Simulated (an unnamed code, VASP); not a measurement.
# Two plane-wave programs on TiO2

Contents of POSCAR:

```
TiO2
1.0
    1.4973312015      0.8644845722      6.9815443949
   -1.4973312015      0.8644845722      6.9815443949
    0.0000000000     -1.7289691445      6.9815443949
Ti O
1 2
Direct
    0.0000000000      0.0000000000      0.0000000000
    0.3795330000      0.3795330000      0.3795330000
    0.6204670000      0.6204670000      0.6204670000
```

The input INCAR.step1:

```
SYSTEM = TiO2
PREC = Accurate ; ENCUT = 520
ISMEAR = -1 ; SIGMA = 0.05
LREAL = .False. ; LASPH = .True.
NELM = 60 ; NBANDS = 19
GGA = PE ; ALGO = Normal
EDIFF = 1E-4 ; LWAVE = .True.
LCHARG = .False.
```

Contents of INCAR.step2:

```
SYSTEM = TiO2
PREC = Accurate ; ENCUT = 520
EDIFF = 1E-6 ; ISMEAR = -1
SIGMA = 0.05 ; LREAL = .False.
LASPH = .True. ; NELM = 60
ALGO = Normal ; ISIF = 2
LWAVE = .False. ; LCHARG = .False.
METAGGA = R2SCAN ; LMIXTAU = .True.
NBANDS = 19 ; ISTART = 1
```

The input KPOINTS:

```
regular mesh
0
Gamma
  10 10 10
  0 0 0
```

The input input.yaml:

```yaml
crystal:
  lattice:
    - [1.4973312015, 0.8644845722, 6.9815443949]
    - [-1.4973312015, 0.8644845722, 6.9815443949]
    - [0.0, -1.7289691445, 6.9815443949]
  atoms:
    - { symbol: Ti, position: [0.0, 0.0, 0.0] }
    - { symbol: O, position: [0.379533, 0.379533, 0.379533] }
    - { symbol: O, position: [0.620467, 0.620467, 0.620467] }
hamiltonian:
  xc: r2scan
  pseudopotentials: { kind: paw }
kpoints:
  mp_grid: { grid: [10, 10, 10] }
  band_path:
    path:
      - [[0.0, 0.0, 0.0], [0.5, 0.0, 0.0], [0.5, 0.1768882983, -0.1768882983]]
      - [[0.8231117017, 0.5, 0.1768882983], [0.5, 0.5, 0.5], [0.0, 0.0, 0.0], [0.3384441492, 0.0, -0.3384441492]]
      - [[0.6615558508, 0.3384441492, 0.0], [0.5, 0.5, 0.0], [0.6615558508, 0.6615558508, 0.1768882983], [0.5, 0.5, 0.5]]
      - [[0.5, 0.0, 0.0], [0.8231117017, 0.3384441492, 0.3384441492]]
    npoints: 14
scf:
  occupations: { method: fermi_dirac, width: 0.05 }
  n_extra_bands: 7
output:
  forces: true
  stress: true
  eigenvalues: true
  fatbands: false
```

Alike in both runs: functional r2SCAN; k mesh 10 × 10 × 10; occupations fermi-dirac, width 0.05 eV; no spin polarisation.

|  | VASP | unnamed code |
| --- | --- | --- |
| version | VASP 6.6.1 | unnamed code |
| potentials or method | VASP PAW PBE potentials, release 64 (Ti_sv, O) | unnamed-code PAW |
| plane-wave cutoff (eV) | 520 | 500 |
| valence electrons in the cell | 24 | 24 |
| task | single point | band structure |

VASP gave:

- gap on the k mesh at the Fermi level (eV): 3.09
- least direct gap on the mesh (eV): 3.30
- pressure (GPa): -2.6
- traceless stress, the component that is largest in VASP (GPa): 0.38
- rms of the force components (eV/Å): 0.168

Problem. What did the unnamed code give for the same quantities?

Solution. gap on the k mesh at the Fermi level (eV): 3.06; least direct gap on the mesh (eV): 3.26; pressure (GPa): -3.4; traceless stress, the component that is largest in VASP (GPa): 0.82; rms of the force components (eV/Å): 0.209.

VASP's potentials were made for PBE, not for r2SCAN. Atom by atom the forces differ by 0.041 eV/Å (rms over components). The functional is the same, so the differences come from potentials, cutoffs and numerics.

Run times:

|  | VASP | unnamed code |
| --- | --- | --- |
| wall time | not given | 25 s |
| run on | 1 core | 1 thread |
| processor | Intel Xeon 6975P-C (Granite Rapids) | Intel Xeon at 2.3 GHz |
| launch command | `mpirun -np 1 vasp_std > vasp.out` | `dft run input.yaml --threads 1 --pin off --max-ram 3584MiB --backend cpu --events-out ev --progress --plain --runs-dir out` |

Each time is that of a single run on a shared host, so it is rough. A time includes anything else that the run computed. The unnamed code was a development build.
